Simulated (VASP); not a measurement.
Here is a VASP 6.6.1 calculation.

INCAR

```
PREC     = Accurate       # precision mode
ENCUT    = 500            # plane-wave cutoff, eV
EDIFF    = 1E-6           # SCF threshold, eV
ISMEAR   = 0              # smearing method
SIGMA    = 0.02           # smearing width, eV
LREAL    = False          # projectors in reciprocal space
LASPH    = True           # aspherical terms in the spheres
NELM     = 120            # most SCF steps
ALGO     = Normal         # electronic algorithm
ISIF     = 2              # what is computed and relaxed
LWAVE    = False          # write WAVECAR
LCHARG   = False          # write CHGCAR
GGA      = PE             # functional
IVDW     = 12             # dispersion correction
NBANDS   = 11             # bands
GGA_COMPAT= False
```

File KPOINTS:

```
Automatic mesh
0
Gamma
  10 10 10
```

Contents of POSCAR:

```
BAs
1.0
    0.0000000000      2.4056733272      2.4056733272
    2.4056733272      0.0000000000      2.4056733272
    2.4056733272      2.4056733272      0.0000000000
B As
1 1
Direct
    0.0000000000      0.0000000000      0.0000000000
    0.2500000000      0.2500000000      0.2500000000
```

Potentials or basis: VASP PAW PBE potentials, release 64 (B, As).

Command:

```console
$ cat potpaw_PBE.64/B/POTCAR potpaw_PBE.64/As/POTCAR > POTCAR
$ mpirun -np 1 vasp_std > vasp.out
```

Task: Estimate the dispersion energy per atom.

Result: -0.323 eV.

Task: What does it give for the band gap on the k mesh?

Result: 1.20 eV (least direct gap 3.25 eV).

Task: Predict the pressure.

Result: -3.3 GPa.

Caveat: the cell stands under tension. A k mesh can miss the band edges.

Time and hardware: the PBE+D3(BJ) single point behind this (2 atoms in its input) took 21 s on one MPI rank of Intel Xeon (Emerald Rapids). The host was shared with other jobs, which can slow a run.
